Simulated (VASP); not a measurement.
# MoS2 in VASP: a series of runs

MoS2 is run at these levels: PBE; tasks: single point, relaxation of cell and atoms.

Program: VASP 6.6.1. These are calculated values, not measurements. Logs are shortened: lines on timing, memory, paths and dates and some standing lists are left out, and cuts for length are marked.

## Step 1: The cell of the first run

The cell holds a slab with vacuum, 12 atoms: a = 3.185 Å, b = 3.185 Å, c = 37.156 Å, α = 90.00°, β = 90.00°, γ = 120.00°.

## Step 2: Single point, PBE

INCAR reads:

```
PREC = Accurate ; ENCUT = 520
EDIFF = 1E-6 ; ISMEAR = 0
SIGMA = 0.02 ; LREAL = False
LASPH = True ; NELM = 60
ALGO = Normal ; ISIF = 2
LWAVE = False ; LCHARG = False
GGA = PE ; NBANDS = 64
```

KPOINTS reads:

```
Automatic mesh
0
Gamma
  12 12 1
```

POSCAR reads:

```
MoS2
1.0
    3.1851421687      0.0000000000      0.0000000000
   -1.5925710843      2.7584140328      0.0000000000
    0.0000000000      0.0000000000     37.1564616321
Mo S
4 8
Direct
    0.6666666667      0.3333333333      0.9016696116
    0.6666666667      0.3333333333      0.2967355817
    0.3333333333      0.6666666667      0.7032644183
    0.3333333333      0.6666666667      0.0983303884
    0.3333333333      0.6666666667      0.9437277825
    0.3333333333      0.6666666667      0.3387935610
    0.6666666667      0.3333333333      0.7453241516
    0.6666666667      0.3333333333      0.1403887959
    0.3333333333      0.6666666667      0.8596112041
    0.3333333333      0.6666666667      0.2546758484
    0.6666666667      0.3333333333      0.6612064390
    0.6666666667      0.3333333333      0.0562722175
```

Potentials or basis: VASP PAW PBE potentials, release 64 (Mo_sv, S).

On the command line:

```console
$ cat potpaw_PBE.64/Mo_sv/POTCAR potpaw_PBE.64/S/POTCAR > POTCAR
$ mpirun -np 1 vasp_std > vasp.out
```

OUTCAR:

```text
PREC = Accurate
   ENCUT = 520
   EDIFF = 1E-6
   ISMEAR = 0
   LREAL = False
   LASPH = True
   NELM = 60
   ISIF = 2
   GGA = PE

 ion  position               nearest neighbor table
   1  0.667  0.333  0.902-   5 2.41   5 2.41   5 2.41   9 2.41   9 2.41   9 2.41
   2  0.667  0.333  0.297-   6 2.41   6 2.41   6 2.41  10 2.41  10 2.41  10 2.41
   3  0.333  0.667  0.703-  11 2.41  11 2.41  11 2.41   7 2.41   7 2.41   7 2.41
   4  0.333  0.667  0.098-  12 2.41  12 2.41  12 2.41   8 2.41   8 2.41   8 2.41
   5  0.333  0.667  0.944-   1 2.41   1 2.41   1 2.41
   6  0.333  0.667  0.339-   2 2.41   2 2.41   2 2.41
   7  0.667  0.333  0.745-   3 2.41   3 2.41   3 2.41
   8  0.667  0.333  0.140-   4 2.41   4 2.41   4 2.41
   9  0.333  0.667  0.860-   1 2.41   1 2.41   1 2.41
  10  0.333  0.667  0.255-   2 2.41   2 2.41   2 2.41
  11  0.667  0.333  0.661-   3 2.41   3 2.41   3 2.41
  12  0.667  0.333  0.056-   4 2.41   4 2.41   4 2.41

  LATTYP: Found a hexagonal cell.
 ALAT       =     3.1851421687
 C/A-ratio  =    11.6655582904

  Lattice vectors:

 A1 = (   3.1851421687,   0.0000000000,   0.0000000000)
 A2 = (  -1.5925710843,   2.7584140328,   0.0000000000)
 A3 = (   0.0000000000,   0.0000000000,  37.1564616321)

Analysis of symmetry for initial positions (statically):
=====================================================================
 Subroutine PRICEL returns:
 Original cell was already a primitive cell.

 Routine SETGRP: Setting up the symmetry group for a
 hexagonal supercell.

 Subroutine GETGRP returns: Found 12 space group operations
 (whereof 12 operations were pure point group operations)
 out of a pool of 24 trial point group operations.

The static configuration has the point symmetry D_3d.

Analysis of symmetry for dynamics (positions and initial velocities):
=====================================================================
 Subroutine PRICEL returns:
 Original cell was already a primitive cell.

 Routine SETGRP: Setting up the symmetry group for a
 hexagonal supercell.

 Subroutine GETGRP returns: Found 12 space group operations
 (whereof 12 operations were pure point group operations)
 out of a pool of 24 trial point group operations.

The dynamic configuration has the point symmetry D_3d.

 Subroutine INISYM returns: Found 12 space group operations
 (whereof 12 operations are pure point group operations),
 and found     1 'primitive' translations

----------------------------------------------------------------------------------------

                                     Primitive cell

  volume of cell :     326.4545

  direct lattice vectors                    reciprocal lattice vectors
     3.185142169  0.000000000  0.000000000     0.313957728  0.181263579  0.000000000
    -1.592571084  2.758414033  0.000000000     0.000000000  0.362527158  0.000000000
     0.000000000  0.000000000 37.156461632     0.000000000  0.000000000  0.026913219

  length of vectors
     3.185142169  3.185142169 37.156461632     0.362527158  0.362527158  0.026913219

  position of ions in fractional coordinates (direct lattice)
     0.666666667  0.333333333  0.901669612
     0.666666667  0.333333333  0.296735582
     0.333333333  0.666666667  0.703264418
     0.333333333  0.666666667  0.098330388
     0.333333333  0.666666667  0.943727782
     0.333333333  0.666666667  0.338793561
     0.666666667  0.333333333  0.745324152
     0.666666667  0.333333333  0.140388796
     0.333333333  0.666666667  0.859611204
     0.333333333  0.666666667  0.254675848
     0.666666667  0.333333333  0.661206439
     0.666666667  0.333333333  0.056272218

  ion indices of the primitive-cell ions
   primitive index   ion index
                 1           1
                 2           2
                 3           3
                 4           4
                 5           5
                 6           6
                 7           7
                 8           8
                 9           9
                10          10
                11          11
                12          12

----------------------------------------------------------------------------------------

 KPOINTS: Automatic mesh

Automatic generation of k-mesh.
 Grid dimensions read from file:
 generate k-points for:   12   12    1

 Generating k-lattice:

  Cartesian coordinates                     Fractional coordinates (reciprocal lattice)
     0.026163144  0.015105298  0.000000000     0.083333333  0.000000000  0.000000000
     0.000000000  0.030210597  0.000000000     0.000000000  0.083333333  0.000000000
     0.000000000  0.000000000  0.026913219     0.000000000  0.000000000  1.000000000

  Length of vectors
     0.030210597  0.030210597  0.026913219

  Shift w.r.t. Gamma in fractional coordinates (k-lattice)
     0.000000000  0.000000000  0.000000000

 Subroutine IBZKPT returns following result:
 ===========================================

 Found     19 irreducible k-points:

 Following reciprocal coordinates:
            Coordinates               Weight
  0.000000  0.000000  0.000000      1.000000
  0.083333 -0.000000  0.000000      6.000000
  0.166667 -0.000000  0.000000      6.000000
  0.250000 -0.000000  0.000000      6.000000
  0.333333 -0.000000  0.000000      6.000000
  0.416667 -0.000000  0.000000      6.000000
[... 11 lines left out ...]
  0.333333  0.250000  0.000000     12.000000
  0.333333  0.333333  0.000000      2.000000
   k-points           NKPTS =     19   k-points in BZ     NKDIM =     19   number of bands    NBANDS=     64
   number of dos      NEDOS =    301   number of ions     NIONS =     12
   total plane-waves  NPLWV = 161280
   dimension x,y,z NGX =    24 NGY =   24 NGZ =  280
   dimension x,y,z NGXF=    48 NGYF=   48 NGZF=  560
   ions per type =               4   8
   NGX,Y,Z   is equivalent  to a cutoff of  12.53, 12.53, 12.53 a.u.
   NGXF,Y,Z  is equivalent  to a cutoff of  25.05, 25.05, 25.06 a.u.
 SYSTEM =  unknown system
   PREC   = accura    normal or accurate (medium, high low for compatibility)
   ISTART =      0    job   : 0-new  1-cont  2-samecut
   ICHARG =      2    charge: 1-file 2-atom 10-const
   ISPIN  =      1    spin polarized calculation?
   LNONCOLLINEAR =      F non collinear calculations
   LSORBIT =      F    spin-orbit coupling
   LASPH  =      T    aspherical Exc in radial PAW
   ENCUT  =  520.0 eV  38.22 Ry    6.18 a.u.   5.92  5.92 69.09*2*pi/ulx,y,z
   NELM   =     60;   NELMIN=  2; NELMDL= -5     # of ELM steps
   EDIFF  = 0.1E-05   stopping-criterion for ELM
   LREAL  =      F    real-space projection
   EDIFFG = 0.1E-04   stopping-criterion for IOM
   NSW    =      0    number of steps for IOM
   IBRION =     -1    ionic relax: 0-MD 1-quasi-New 2-CG
   NFREE  =      0    steps in history (QN), initial steepest desc. (CG)
   ISIF   =      2    stress and relaxation
   ISYM   =      2    0-nonsym 1-usesym 2-fastsym
   POTIM  = 0.5000    time-step for ionic-motion
   TEBEG  =    0.0;   TEEND  =   0.0 temperature during run
   PSTRESS=    0.0 pullay stress
   NELECT =     104.0000    total number of electrons
   NUPDOWN=      -1.0000    fix difference up-down
   EMIN   =  10.00;   EMAX   =-10.00  energy-range for DOS
   EFERMI =   0.00;   METHOD = LEGACY
   ISMEAR =     0;   SIGMA  =   0.02  broadening in eV -4-tet -1-fermi 0-gaus
   EFERMI_NEDOS =   21; number of points for ismear=-14 and -15
   IALGO  =     38    algorithm
   IMIX   =      4    mixing-type and parameters
     AMIX     =   0.40;   BMIX     =  1.00
     AMIX_MAG =   1.60;   BMIX_MAG =  1.00
  volume/ion in A,a.u.               =      27.20       183.59
  Fermi-wavevector in a.u.,A,eV,Ry     =   1.118094  2.112892 17.009115  1.250135
  Thomas-Fermi vector in A             =   2.254722
   LORBIT       =      0    0 simple, 1 ext, 2 COOP (PROOUT), +10 PAW based schemes
   GGA     = PE    functional components
   LHFCALC =     F    Hartree Fock is set to
   AEXX    =    0.0000 exact exchange contribution
   IVDW    =     0    specifies the selected vdW correction
   LEPSILON=     F    determine dielectric tensor
   LRPA    =     F    only Hartree local field effects (RPA)
 non-spin polarized calculation
 Gauss-broadening in eV      SIGMA  =   0.02
  energy-cutoff  :      520.00
  volume of cell :      326.45
 maximum number of plane-waves:      8841
 NGX is ok and might be reduce to    24
   NGX = 11   NGY = 11   NGZ =139

 number of electron     103.9999999 magnetization

 Free energy of the ion-electron system (eV)
  ---------------------------------------------------
  ext. energy  EPLUGINS =         0.00000000
  ---------------------------------------------------
  free energy    TOTEN  =       -87.42575780 eV

  energy without entropy =      -87.42575780  energy(sigma->0) =      -87.42575780

 E-fermi :   2.8442     XC(G=0):  -7.6921

 val. band max:        2.6352465012   @ k =   0.0000   0.0000   0.0000
 cond. band min:       4.1153757403   @ k =   0.3333   0.3333   0.0000
 fundamental gap:      1.4801292391
 Fermi energy:         2.8442014217

 k-point     1 :       0.0000    0.0000    0.0000
  band No.  band energies     occupation
      1     -58.4181      2.00000
      2     -58.4181      2.00000
      3     -58.4180      2.00000
      4     -58.4180      2.00000
      5     -32.5556      2.00000
      6     -32.5556      2.00000
[... 56 lines left out ...]
     63       5.4545      0.00000
     64       5.4555      0.00000

 k-point     2 :       0.0833   -0.0000    0.0000
  band No.  band energies     occupation
      1     -58.4156      2.00000
      2     -58.4156      2.00000
      3     -58.4155      2.00000
      4     -58.4155      2.00000
      5     -32.5507      2.00000
      6     -32.5507      2.00000
[... 56 lines left out ...]
     63       5.3471      0.00000
     64       5.3569      0.00000

 k-point     3 :       0.1667   -0.0000    0.0000
  band No.  band energies     occupation
      1     -58.4088      2.00000
      2     -58.4088      2.00000
      3     -58.4088      2.00000
      4     -58.4088      2.00000
      5     -32.5372      2.00000
      6     -32.5372      2.00000
[... 1061 lines left out ...]
     63       5.7479      0.00000
     64       5.7617      0.00000

 k-point    19 :       0.3333    0.3333    0.0000
  band No.  band energies     occupation
      1     -58.3764      2.00000
      2     -58.3764      2.00000
      3     -58.3764      2.00000
      4     -58.3764      2.00000
      5     -32.6303      2.00000
      6     -32.6303      2.00000
[... 56 lines left out ...]
     63       5.9863      0.00000
     64       5.9863      0.00000

------------------------ aborting loop because EDIFF is reached ----------------------------------------

  FORCE on cell =-STRESS in cart. coord.  units (eV):
  Direction    XX          YY          ZZ          XY          YZ          ZX
  --------------------------------------------------------------------------------------
  -------------------------------------------------------------------------------------
  Total       -0.1774025     -0.1774025     -0.2647946     -0.0000000      0.0000000     -0.0000000
  in kB       -0.8706580     -0.8706580     -1.2995620     -0.0000000      0.0000000     -0.0000000
  external PRESSURE =      -1.0136260 kB  Pullay stress =       0.0000000 kB

 VOLUME and BASIS-vectors are now :
 -----------------------------------------------------------------------------
  energy-cutoff  :      520.00
  volume of cell :      326.45
      direct lattice vectors                 reciprocal lattice vectors
     3.185142169  0.000000000  0.000000000     0.313957728  0.181263579  0.000000000
    -1.592571084  2.758414033  0.000000000     0.000000000  0.362527158  0.000000000
     0.000000000  0.000000000 37.156461632     0.000000000  0.000000000  0.026913219

 POSITION                                       TOTAL-FORCE (eV/Angst)
 -----------------------------------------------------------------------------------
      1.59257      0.91947     33.50285        -0.000000     -0.000000     -0.000400
      1.59257      0.91947     11.02564        -0.000000      0.000000      0.000388
     -0.00000      1.83894     26.13082         0.000000      0.000000     -0.000388
     -0.00000      1.83894      3.65361         0.000000      0.000000      0.000400
     -0.00000      1.83894     35.06559         0.000000     -0.000000     -0.014945
     -0.00000      1.83894     12.58837        -0.000000     -0.000000     -0.015218
      1.59257      0.91947     27.69361         0.000000      0.000000     -0.015253
      1.59257      0.91947      5.21635         0.000000      0.000000     -0.014560
     -0.00000      1.83894     31.94011        -0.000000      0.000000      0.014560
     -0.00000      1.83894      9.46285        -0.000000      0.000000      0.015253
      1.59257      0.91947     24.56809        -0.000000      0.000000      0.015218
      1.59257      0.91947      2.09088        -0.000000      0.000000      0.014945
 -----------------------------------------------------------------------------------
    total drift:                                0.000000     -0.000000      0.000000

  FREE ENERGIE OF THE ION-ELECTRON SYSTEM (eV)
  ---------------------------------------------------
  free  energy   TOTEN  =       -87.4257577951 eV

  energy  without entropy=      -87.4257577951  energy(sigma->0) =      -87.42575780
```

It took 12 min on 1 thread of Intel Xeon Platinum 8259CL at 2.50GHz (Skylake/Cascade Lake), shared host; peak memory 0.56 GiB.

Results:

| Item | Value |
| --- | --- |
| Free energy | -87.4258 eV |
| Largest force | 0.015 eV/Å |
| Band gap on the k mesh | 1.48 eV (least direct gap 1.67 eV) |

Forces in eV/Å, atoms in the order of the input:
```
Mo   0.000  0.000  0.000
Mo   0.000  0.000  0.000
Mo   0.000  0.000  0.000
Mo   0.000  0.000  0.000
S    0.000  0.000 -0.015
S    0.000  0.000 -0.015
S    0.000  0.000 -0.015
S    0.000  0.000 -0.015
S    0.000  0.000  0.015
S    0.000  0.000  0.015
S    0.000  0.000  0.015
S    0.000  0.000  0.015
```

Levels at points of the mesh, in eV from the valence-band top:
```tsv
k point	band 50	band 51	band 52	band 53	band 54	band 55
(0.00, 0.00, 0.00)	-0.22	-0.10	0.00	2.57	2.57	2.57
(0.50, 0.00, 0.00)	-0.81	-0.81	-0.81	2.05	2.05	2.06
```

Caveat: there is no dipole correction, which matters where the two faces differ.

## Step 3: Relaxation of cell and atoms, PBE

INCAR reads:

```
SYSTEM = MoS2
ALGO     = Normal         ! electronic algorithm
EDIFF    = 1E-7           ! SCF threshold, eV
EDIFFG   = -0.01          ! ionic threshold
ENCUT    = 600            ! plane-wave cutoff, eV
GGA      = PE             ! functional
IBRION   = 2              ! ionic algorithm
ISIF     = 3              ! what is computed and relaxed
ISMEAR   = 0              ! smearing method
KPAR     = 4            
LASPH    = .TRUE.         ! aspherical terms in the spheres
LCHARG   = .FALSE.        ! write CHGCAR
LREAL    = .FALSE.        ! projectors in reciprocal space
LWAVE    = .FALSE.        ! write WAVECAR
NELM     = 60             ! most SCF steps
NSW      = 100            ! ionic steps
PREC     = Accurate       ! precision mode
SIGMA    = 0.02           ! smearing width, eV
```

KPOINTS reads:

```
k-points
0
G
  12 12 1
  0 0 0
```

POSCAR is that of step 2.

Potentials or basis: VASP PAW PBE potentials, release 64 (Mo_sv, S).

On the command line:

```console
$ cat potpaw_PBE.64/Mo_sv/POTCAR potpaw_PBE.64/S/POTCAR > POTCAR
$ mpirun -np 4 vasp_std > vasp.out
```

It took 15 min on 4 MPI ranks of Oxide Virtual Turin-like, shared host; peak memory 0.78 GiB.

The run converged. Its results:

| Property | Result |
| --- | --- |
| Free energy | -87.4288 eV |
| Relaxed cell | a = 3.184 Å, b = 3.184 Å, c = 37.143 Å, α = 90.00°, β = 90.00°, γ = 120.00° |
| Space group after relaxing (to 0.1 Å) | P-3m1 (No. 164) |
| Energy gained by relaxing | 0.0 meV/atom |
| Ionic steps | 3 |
| Largest force after relaxing | 0.005 eV/Å |
| Band gap on the k mesh | 1.48 eV (least direct gap 1.67 eV) |

Forces in eV/Å, atoms in the order of the input:
```
Mo   0.000  0.000  0.000
Mo   0.000  0.000  0.000
Mo   0.000  0.000  0.000
Mo   0.000  0.000  0.000
S    0.000  0.000  0.004
S    0.000  0.000  0.004
S    0.000  0.000  0.004
S    0.000  0.000  0.005
S    0.000  0.000 -0.005
S    0.000  0.000 -0.004
S    0.000  0.000 -0.004
S    0.000  0.000 -0.004
```

Step by step:
```
step  energy change (eV)  largest force (eV/Å)  pressure (GPa)  volume (Å³)
   1              0.0000                0.0162           -0.10       326.45
   2              0.0003                0.0440            0.19       325.63
   3             -0.0001                0.0048            0.00       326.17
```

Final structure:
```yaml
crystal:
  lattice:
    - [3.18435, 0.00000, 0.00000]
    - [-1.59217, 2.75773, 0.00000]
    - [0.00000, 0.00000, 37.14272]
  atoms:
    - { symbol: Mo, position: [0.66667, 0.33333, 0.90167] }
    - { symbol: Mo, position: [0.66667, 0.33333, 0.29674] }
    - { symbol: Mo, position: [0.33333, 0.66667, 0.70326] }
    - { symbol: Mo, position: [0.33333, 0.66667, 0.09833] }
    - { symbol: S, position: [0.33333, 0.66667, 0.94372] }
    - { symbol: S, position: [0.33333, 0.66667, 0.33879] }
    - { symbol: S, position: [0.66667, 0.33333, 0.74532] }
    - { symbol: S, position: [0.66667, 0.33333, 0.14038] }
    - { symbol: S, position: [0.33333, 0.66667, 0.85962] }
    - { symbol: S, position: [0.33333, 0.66667, 0.25468] }
    - { symbol: S, position: [0.66667, 0.33333, 0.66121] }
    - { symbol: S, position: [0.66667, 0.33333, 0.05628] }
```

Levels at points of the mesh, in eV from the valence-band top:
| k point | band 49 | band 50 | band 51 | band 52 | band 53 | band 54 | band 55 | band 56 |
| --- | --- | --- | --- | --- | --- | --- | --- | --- |
| (0.00, 0.00, 0.00) | -0.34 | -0.22 | -0.10 | 0.00 | 2.57 | 2.57 | 2.57 | 2.57 |
| (0.50, 0.00, 0.00) | -0.82 | -0.82 | -0.81 | -0.81 | 2.05 | 2.05 | 2.06 | 2.06 |

Caveat: there is no dipole correction, which matters where the two faces differ.
